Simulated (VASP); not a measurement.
# TePb (Pm-3m) in VASP: a series of runs

TePb is run at these levels: LDA, PBEsol; tasks: single point.

All numbers are computed with VASP 6.6.1; they aren't measurements. Logs are shortened: lines on timing, memory, paths and dates and some standing lists are left out, and cuts for length are marked.

### Step 1. The cell of the first run

It takes space group Pm-3m (No. 221, cubic). The conventional cell has a = 3.877 Å, b = 3.877 Å, c = 3.877 Å, α = 90.00°, β = 90.00°, γ = 90.00°. Pb (site symmetry m-3m) has 8 Te at 3.36 Å and 6 Pb at 3.88 Å within 4.4 Å. Within 4.4 Å of Te (site symmetry m-3m) lie 8 Pb at 3.36 Å and 6 Te at 3.88 Å.

### Step 2. Single point, LDA

The input, INCAR:

```
SYSTEM = TePb
ALGO     = Normal         ! electronic algorithm
EDIFF    = 1E-6           ! SCF threshold, eV
ENCUT    = 520            ! plane-wave cutoff, eV
ISIF     = 2              ! what is computed and relaxed
ISMEAR   = -1             ! smearing method
LASPH    = .True.         ! aspherical terms in the spheres
LCHARG   = .False.        ! write CHGCAR
LREAL    = .False.        ! projectors in reciprocal space
LWAVE    = .False.        ! write WAVECAR
NBANDS   = 17             ! bands
NELM     = 100            ! most SCF steps
PREC     = Accurate       ! precision mode
SIGMA    = 0.05           ! smearing width, eV
```

The input, KPOINTS:

```
k-points
0
Gamma
  7 7 7
  0 0 0
```

The input, POSCAR:

```
TePb
1.0
    3.8766766879      0.0000000000      0.0000000000
    0.0000000000      3.8766766879      0.0000000000
    0.0000000000      0.0000000000      3.8766766879
Pb Te
1 1
Direct
    0.0000000000      0.0000000000      0.0000000000
    0.5000000000      0.5000000000      0.5000000000
```

Potentials or basis: VASP PAW LDA potentials, release 64 (Pb_d, Te).

On the command line:

```bash
cat potpaw_LDA.64/Pb_d/POTCAR potpaw_LDA.64/Te/POTCAR > POTCAR
mpirun -np 1 vasp_std > vasp.out
```

OUTCAR:

```text
SYSTEM = TePb
   EDIFF = 1E-6
   ENCUT = 520
   ISIF = 2
   ISMEAR = -1
   LASPH = .True.
   LREAL = .False.
   NELM = 100
   PREC = Accurate

 ion  position               nearest neighbor table
   1  0.000  0.000  0.000-   2 3.36   2 3.36   2 3.36   2 3.36   2 3.36   2 3.36   2 3.36   2 3.36

   2  0.500  0.500  0.500-   1 3.36   1 3.36   1 3.36   1 3.36   1 3.36   1 3.36   1 3.36   1 3.36

  LATTYP: Found a simple cubic cell.
 ALAT       =     3.8766766879

  Lattice vectors:

 A1 = (   3.8766766879,   0.0000000000,   0.0000000000)
 A2 = (   0.0000000000,   3.8766766879,   0.0000000000)
 A3 = (   0.0000000000,   0.0000000000,   3.8766766879)

Analysis of symmetry for initial positions (statically):
=====================================================================
 Subroutine PRICEL returns:
 Original cell was already a primitive cell.

 Routine SETGRP: Setting up the symmetry group for a
 simple cubic supercell.

 Subroutine GETGRP returns: Found 48 space group operations
 (whereof 48 operations were pure point group operations)
 out of a pool of 48 trial point group operations.

The static configuration has the point symmetry O_h .

Analysis of symmetry for dynamics (positions and initial velocities):
=====================================================================
 Subroutine PRICEL returns:
 Original cell was already a primitive cell.

 Routine SETGRP: Setting up the symmetry group for a
 simple cubic supercell.

 Subroutine GETGRP returns: Found 48 space group operations
 (whereof 48 operations were pure point group operations)
 out of a pool of 48 trial point group operations.

The dynamic configuration has the point symmetry O_h .

 Subroutine INISYM returns: Found 48 space group operations
 (whereof 48 operations are pure point group operations),
 and found     1 'primitive' translations

----------------------------------------------------------------------------------------

                                     Primitive cell

  volume of cell :      58.2611

  direct lattice vectors                    reciprocal lattice vectors
     3.876676688  0.000000000  0.000000000     0.257952902  0.000000000  0.000000000
     0.000000000  3.876676688  0.000000000     0.000000000  0.257952902  0.000000000
     0.000000000  0.000000000  3.876676688     0.000000000  0.000000000  0.257952902

  length of vectors
     3.876676688  3.876676688  3.876676688     0.257952902  0.257952902  0.257952902

[... 73 lines left out ...]
   ENCUT  =  520.0 eV  38.22 Ry    6.18 a.u.   7.21  7.21  7.21*2*pi/ulx,y,z
   NELM   =    100;   NELMIN=  2; NELMDL= -5     # of ELM steps
   EDIFF  = 0.1E-05   stopping-criterion for ELM
   LREAL  =      F    real-space projection
   EDIFFG = 0.1E-04   stopping-criterion for IOM
   NSW    =      0    number of steps for IOM
   IBRION =     -1    ionic relax: 0-MD 1-quasi-New 2-CG
   NFREE  =      0    steps in history (QN), initial steepest desc. (CG)
   ISIF   =      2    stress and relaxation
   ISYM   =      2    0-nonsym 1-usesym 2-fastsym
   POTIM  = 0.5000    time-step for ionic-motion
   TEBEG  =    0.0;   TEEND  =   0.0 temperature during run
   PSTRESS=    0.0 pullay stress
   NELECT =      20.0000    total number of electrons
   NUPDOWN=      -1.0000    fix difference up-down
   EMIN   =  10.00;   EMAX   =-10.00  energy-range for DOS
   EFERMI =   0.00;   METHOD = LEGACY
   ISMEAR =    -1;   SIGMA  =   0.05  broadening in eV -4-tet -1-fermi 0-gaus
   EFERMI_NEDOS =   21; number of points for ismear=-14 and -15
   IALGO  =     38    algorithm
   IMIX   =      4    mixing-type and parameters
     AMIX     =   0.40;   BMIX     =  1.00
     AMIX_MAG =   1.60;   BMIX_MAG =  1.00
  volume/ion in A,a.u.               =      29.13       196.58
  Fermi-wavevector in a.u.,A,eV,Ry     =   1.146283  2.166161 17.877580  1.313965
  Thomas-Fermi vector in A             =   2.282968
   LORBIT       =      0    0 simple, 1 ext, 2 COOP (PROOUT), +10 PAW based schemes
   GGA     = CA    functional components
   LHFCALC =     F    Hartree Fock is set to
   AEXX    =    0.0000 exact exchange contribution
   IVDW    =     0    specifies the selected vdW correction
   LEPSILON=     F    determine dielectric tensor
   LRPA    =     F    only Hartree local field effects (RPA)
 non-spin polarized calculation
  energy-cutoff  :      520.00
  volume of cell :       58.26
 maximum number of plane-waves:      1588
 NGX is ok and might be reduce to    30

 number of electron      19.9999995 magnetization

 Free energy of the ion-electron system (eV)
  ---------------------------------------------------
  ext. energy  EPLUGINS =         0.00000000
  ---------------------------------------------------
  free energy    TOTEN  =        -8.37321385 eV

  energy without entropy =       -8.35590287  energy(sigma->0) =       -8.36455836

 E-fermi :   7.2348     XC(G=0): -10.3642

 val. band max:        7.1764788090   @ k =   0.4286   0.4286   0.2857
 cond. band min:       7.2895368949   @ k =   0.4286   0.2857   0.2857
 fundamental gap:      0.1130580860
 Fermi energy:         7.2348166263

 k-point     1 :       0.0000    0.0000    0.0000
  band No.  band energies     occupation
      1      -9.7104      2.00000
      2      -9.7104      2.00000
      3      -9.5993      2.00000
      4      -9.5993      2.00000
      5      -9.5993      2.00000
      6      -5.5391      2.00000
[... 377 lines left out ...]
      4      -9.5561      2.00000
      5      -9.5561      2.00000
      6      -2.6751      2.00000
[... 9 lines left out ...]
     16      20.3953      0.00000
     17      22.4506      0.00000

------------------------ aborting loop because EDIFF is reached ----------------------------------------

  FORCE on cell =-STRESS in cart. coord.  units (eV):
  Direction    XX          YY          ZZ          XY          YZ          ZX
  --------------------------------------------------------------------------------------
  -------------------------------------------------------------------------------------
  Total        0.0029191      0.0029191      0.0029191      0.0000000      0.0000000      0.0000000
  in kB        0.0802749      0.0802749      0.0802749      0.0000000      0.0000000      0.0000000
  external PRESSURE =       0.0802749 kB  Pullay stress =       0.0000000 kB

 VOLUME and BASIS-vectors are now :
 -----------------------------------------------------------------------------
  energy-cutoff  :      520.00
  volume of cell :       58.26
      direct lattice vectors                 reciprocal lattice vectors
     3.876676688  0.000000000  0.000000000     0.257952902  0.000000000  0.000000000
     0.000000000  3.876676688  0.000000000     0.000000000  0.257952902  0.000000000
     0.000000000  0.000000000  3.876676688     0.000000000  0.000000000  0.257952902

 POSITION                                       TOTAL-FORCE (eV/Angst)
 -----------------------------------------------------------------------------------
      0.00000      0.00000      0.00000         0.000000      0.000000      0.000000
      1.93834      1.93834      1.93834         0.000000      0.000000      0.000000
 -----------------------------------------------------------------------------------
    total drift:                                0.000000     -0.000000     -0.000000

  FREE ENERGIE OF THE ION-ELECTRON SYSTEM (eV)
  ---------------------------------------------------
  free  energy   TOTEN  =        -8.3732138452 eV

  energy  without entropy=       -8.3559028723  energy(sigma->0) =       -8.36455836
```

OSZICAR:

```text
N       E                     dE             d eps       ncg     rms          rms(c)
DAV:   1     0.147624966435E+03    0.14762E+03   -0.94501E+03   680   0.120E+03
DAV:   2     0.103713903262E+01   -0.14659E+03   -0.14249E+03   714   0.303E+02
DAV:   3    -0.826702275633E+01   -0.93042E+01   -0.91034E+01   890   0.807E+01
DAV:   4    -0.850588687938E+01   -0.23886E+00   -0.23864E+00   855   0.138E+01
DAV:   5    -0.851446866919E+01   -0.85818E-02   -0.85815E-02   996   0.252E+00    0.428E+00
DAV:   6    -0.837622999980E+01    0.13824E+00   -0.34262E-01   987   0.438E+00    0.276E+00
DAV:   7    -0.837467610601E+01    0.15539E-02   -0.21507E-02   810   0.767E-01    0.135E+00
DAV:   8    -0.837326720996E+01    0.14089E-02   -0.25242E-03   830   0.390E-01    0.185E-01
DAV:   9    -0.837320970175E+01    0.57508E-04   -0.21676E-04  1057   0.877E-02    0.898E-02
DAV:  10    -0.837321708471E+01   -0.73830E-05   -0.21846E-05   892   0.335E-02    0.335E-02
DAV:  11    -0.837321379928E+01    0.32854E-05   -0.99330E-06   824   0.242E-02    0.696E-03
DAV:  12    -0.837321384521E+01   -0.45929E-07   -0.69041E-07   438   0.647E-03
   1 F= -.83732138E+01 E0= -.83645584E+01  d E =-.173110E-01
```

Wall time 9.3 s (1 thread of Intel Xeon 6975P-C (Granite Rapids), shared host); peak memory 0.15 GiB.

Results:

```
Free energy            : -8.3732 eV
Pressure               : 0.0 GPa
Band gap on the k mesh : zero (bands 10 and 11 overlap by 1.05 eV)
```

Levels at points of the mesh, in eV from the Fermi level:
| k point | band 7 | band 8 | band 9 | band 10 | band 11 | band 12 | band 13 | band 14 |
| --- | --- | --- | --- | --- | --- | --- | --- | --- |
| (0.00, 0.00, 0.00) | -6.45 | -1.72 | -1.72 | -1.72 | 3.97 | 3.97 | 5.89 | 5.89 |

Caveat: spin-orbit coupling is left out, which moves the levels of the heavy elements.

### Step 3. Single point, PBEsol

This run uses another cell than the first one, of 29.98 Å³/atom.

The input, INCAR:

```
PREC = Accurate
ENCUT = 520
EDIFF = 1E-7
ISMEAR = -1
SIGMA = 0.05
LREAL = False
LASPH = True
NELM = 100
ALGO = Normal
ISIF = 2
LWAVE = False
LCHARG = False
GGA = PS
NBANDS = 17
```

The input, KPOINTS:

```
regular mesh
0
Gamma
  7 7 7
```

The input, POSCAR:

```
TePb
1.0
    3.9139274800      0.0000000000      0.0000000000
    0.0000000000      3.9139274800      0.0000000000
    0.0000000000      0.0000000000      3.9139274800
Pb Te
1 1
Direct
    0.0000000000      0.0000000000      0.0000000000
    0.5000000000      0.5000000000      0.5000000000
```

Potentials or basis: VASP PAW PBE potentials, release 64 (Pb_d, Te).

On the command line:

```bash
cat potpaw_PBE.64/Pb_d/POTCAR potpaw_PBE.64/Te/POTCAR > POTCAR
mpirun -np 1 vasp_std > vasp.out
```

Wall time 8.9 s (1 thread of Intel Xeon 6975P-C (Granite Rapids), shared host); peak memory 0.17 GiB.

It converged, with:

```yaml
Free_energy: -7.8654 eV
Pressure: 0.0 GPa
Band_gap_on_the_k_mesh: zero (bands 10 and 11 overlap by 0.99 eV)
```

Levels at points of the mesh, in eV from the Fermi level:
```
           k point  band 8  band 9  band 10  band 11  band 12  band 13
(0.00, 0.00, 0.00)   -1.67   -1.67    -1.67     3.92     3.92     5.74
```

Caveat: the PAW data sets were made with another functional, which shifts forces and pressure a little; spin-orbit coupling is left out, which moves the levels of the heavy elements.

The gap in the log of VASP goes by the Fermi energy; the results here count the filled bands.